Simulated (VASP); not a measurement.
Zn, 2 atoms in the cell. Symmetry: P6_3/mmc, No. 194, hexagonal system. The conventional cell has a = 2.604 Å, b = 2.604 Å, c = 4.842 Å, α = 90.00°, β = 90.00°, γ = 120.00°. Within 3.4 Å of Zn (site symmetry -6m2) lie 12 Zn at 2.60 to 2.85 Å. 

```yaml
Program: VASP 6.6.1
Task: single point
Functional: PBEsol
Potentials_or_basis: VASP PAW PBE potentials, release 64 (Zn)
Cutoff: 500 eV
k_mesh: 10 × 10 × 5
Occupations: gaussian, width 0.02 eV
Spin: no spin polarisation
Dipole_correction: no
Further_INCAR_settings: ALGO = Normal; EDIFF = 1e-06; NBANDS = 19
```

Potentials or basis: VASP PAW PBE potentials, release 64 (Zn).

The run is started by

```bash
$ cat potpaw_PBE.64/Zn/POTCAR > POTCAR
$ mpirun -np 1 vasp_std > vasp.out
```

Hardware: 1 thread of Intel Xeon 8481C, with other jobs on the host.

Problem. Estimate the wall time of this run.

Solution. It took 17 s on 1 thread of Intel Xeon 8481C (shared host), peak memory 0.14 GiB. Counts: scf iterations 11, k points 42.
